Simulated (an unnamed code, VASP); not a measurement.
Two plane-wave programs on Rb

INCAR

```
SYSTEM = Rb
PREC = Accurate
ENCUT = 520
EDIFF = 1E-6
ISMEAR = 0
SIGMA = 0.1
LREAL = .FALSE.
LASPH = .TRUE.
NELM = 80
ALGO = Fast
ISIF = 2
LWAVE = .FALSE.
LCHARG = .FALSE.
GGA = PE
NBANDS = 16
```

The input KPOINTS:

```
Automatic mesh
0
G
  21 21 12
  0 0 0
```

POSCAR

```
Rb
1.0
    5.0572382096      0.0000002924      0.0000000000
   -2.5286193580      4.3796966163      0.0000000000
    0.0000000000      0.0000000000      8.2414042257
Rb
2
Direct
    0.0000000000      0.0000000000      0.0000000000
    0.3333333333      0.6666666667      0.5000000000
```

Input for the unnamed code:

```yaml
crystal:
  lattice:
    - [5.0572382096, 2.924e-07, 0.0]
    - [-2.528619358, 4.3796966163, 0.0]
    - [0.0, 0.0, 8.2414042257]
  atoms:
    - { symbol: Rb, position: [0.0, 0.0, 0.0] }
    - { symbol: Rb, position: [0.3333333333, 0.6666666667, 0.5] }
basis:
  ecutwfc: 420
kpoints:
  mp_grid: { grid: [21, 21, 12] }
hamiltonian:
  xc: pbe
scf:
  occupations: { method: gaussian, width: 0.1 }
output:
  forces: true
  stress: true
  eigenvalues: true
```

Alike in both runs: task single point; functional PBE; k mesh 21 × 21 × 12; occupations gaussian, width 0.1 eV; no spin polarisation.

|  | VASP | unnamed code |
| --- | --- | --- |
| version | VASP 6.6.1 | unnamed code |
| potentials or method | VASP PAW PBE potentials, release 64 (Rb_sv) | scalar-relativistic, plane waves, PAW |
| plane-wave cutoff (eV) | 520 | 420 |
| valence electrons in the cell | 18 | 18 |

```tsv
	VASP	unnamed code	unnamed code less VASP
gap on the k mesh at the Fermi level (eV)	none	none	-
pressure (GPa)	0.0	0.0	0.00
```

A gap of «none» marks a metal or a gap that the smearing closes.

Cost of the runs:

|  | unnamed code | VASP |
| --- | --- | --- |
| wall time | 41 s | not given |
| run on | 1 thread | 1 core |
| processor | Arm Neoverse V2 | Intel Xeon Platinum 8259CL (Skylake/Cascade Lake) |
| launch command | `dft run input.yaml --threads 1 --pin off --max-ram 2560MiB --backend cpu --events-out ev --progress --plain --runs-dir out` | `mpirun -np 1 vasp_std > vasp.out` |

Each run was timed once on a host shared with other jobs, which can slow it. A time includes anything else that the run computed. The unnamed code was a development build.
